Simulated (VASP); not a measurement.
CdH2O2, 5 atoms in the cell. It takes space group P-3m1 (No. 164, trigonal). The conventional cell has a = 3.516 Å, b = 3.516 Å, c = 4.643 Å, α = 90.00°, β = 90.00°, γ = 120.00°. Within 3.1 Å of Cd (site symmetry -3m) lie 6 O at 2.32 Å and 6 H at 2.91 Å. H (site symmetry 3m) has 1 O at 0.97 Å within 1.3 Å. Within 1.3 Å of O (site symmetry 3m) lie 1 H at 0.97 Å. 

| Quantity | Value |
| --- | --- |
| Program | VASP 6.6.1 |
| Task | single point |
| Functional | PBEsol |
| Potentials or basis | VASP PAW PBE potentials, release 64 (Cd, H, O) |
| Cutoff | 600 eV |
| k mesh | 4 × 4 × 3 |
| Occupations | gaussian, width 0.01 eV |
| Spin | no spin polarisation |
| Dipole correction | no |
| Further INCAR settings | ALGO = Normal; EDIFF = 1e-06; NBANDS = 21 |

Potentials or basis: VASP PAW PBE potentials, release 64 (Cd, H, O).

Launch:

```console
$ cat potpaw_PBE.64/Cd/POTCAR potpaw_PBE.64/H/POTCAR potpaw_PBE.64/O/POTCAR > POTCAR
$ mpirun -np 1 vasp_std > vasp.out
```

Hardware: 1 thread of Intel(R) Xeon(R) Processor (Emerald Rapids), with other jobs on the host.

Q: Estimate the wall time of this run.

A: Run time: 12 s on 1 thread of Intel(R) Xeon(R) Processor (Emerald Rapids), with other jobs on the host, peak memory 0.18 GiB. Counts: scf iterations 14, k points 9.
